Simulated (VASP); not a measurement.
Here is a VASP 6.6.1 calculation.

The input INCAR:

```
SYSTEM = TaTe
PREC = Accurate
ENCUT = 500
EDIFF = 1E-6
ISMEAR = 0
SIGMA = 0.016
LREAL = .FALSE.
LASPH = .TRUE.
NELM = 120
ALGO = Normal
ISIF = 2
LWAVE = .FALSE.
LCHARG = .FALSE.
GGA = PE
NBANDS = 16
GGA_COMPAT = .FALSE.
```

Contents of KPOINTS:

```
Automatic mesh
0
G
  7 7 7
  0 0 0
```

Contents of POSCAR:

```
TaTe
1.0
    3.6169455900      0.0000000000      0.0000000000
    0.0000000000      3.6169455900      0.0000000000
    0.0000000000      0.0000000000      3.6169455900
Ta Te
1 1
Direct
    0.0000000000      0.0000000000      0.0000000000
    0.5000000000      0.5000000000      0.5000000000
```

Potentials or basis: VASP PAW PBE potentials, release 64 (Ta_pv, Te).

The run is started by

```bash
$ cat potpaw_PBE.64/Ta_pv/POTCAR potpaw_PBE.64/Te/POTCAR > POTCAR
$ mpirun -np 1 vasp_std > vasp.out
```

Q: Estimate the band gap on the k mesh.

A: Zero (an odd number of electrons rules out a gap without spin polarisation).

Q: What does it give for the pressure?

A: -16.6 GPa.

Caveat: the cell stands under tension; spin-orbit coupling is left out, which moves the levels of the heavy elements.

The PBE single point behind this (2 atoms in its input) needed 23 s of wall time on one MPI rank of Intel Xeon 8259CL. The host was shared with other jobs, which can slow a run.
